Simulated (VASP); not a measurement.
Wanted: the native input for a VASP 6.6.1 run.

```yaml
Task: single point
Functional: PBE
Potentials_or_basis: VASP PAW PBE potentials, release 64 (Ti_sv)
Cutoff: 520 eV
k_mesh: 11 × 11 × 21
Occupations: gaussian, width 0.1 eV
Spin: no spin polarisation
Dipole_correction: no
Further_INCAR_settings: ALGO = Normal; EDIFF = 1e-07; NBANDS = 12; ISYM = 0
```

The structure of Ti lies in POSCAR:

```
Ti
1.0
    3.2555055271      0.0000000000      0.0000000000
    0.0000000000      3.2555055271      0.0000000000
    1.6277527636     -1.6277527636      1.6277527636
Ti
1
Direct
    0.0000000000      0.0000000000      0.0000000000
```

This isn't the form of Ti at room conditions, which is hcp.

One way to write it, as run:

INCAR

```
PREC = Accurate
ENCUT = 520
EDIFF = 1E-7
ISMEAR = 0
SIGMA = 0.1
LREAL = F
LASPH = T
NELM = 100
ALGO = Normal
ISIF = 2
LWAVE = F
LCHARG = F
GGA = PE
ISYM = 0
NBANDS = 12
```

KPOINTS

```
Automatic mesh
0
Gamma
  11 11 21
```

Potentials or basis: VASP PAW PBE potentials, release 64 (Ti_sv).

Command:

```console
$ cat potpaw_PBE.64/Ti_sv/POTCAR > POTCAR
$ mpirun -np 1 vasp_std > vasp.out
```

It gave:

```
Pressure               : -0.2 GPa
Band gap on the k mesh : zero (bands 6 and 7 overlap by 1.60 eV)
```

It took 89 s on 1 thread of Intel(R) Xeon(R) 6975P-C (Granite Rapids) (shared host), peak memory 0.36 GiB.
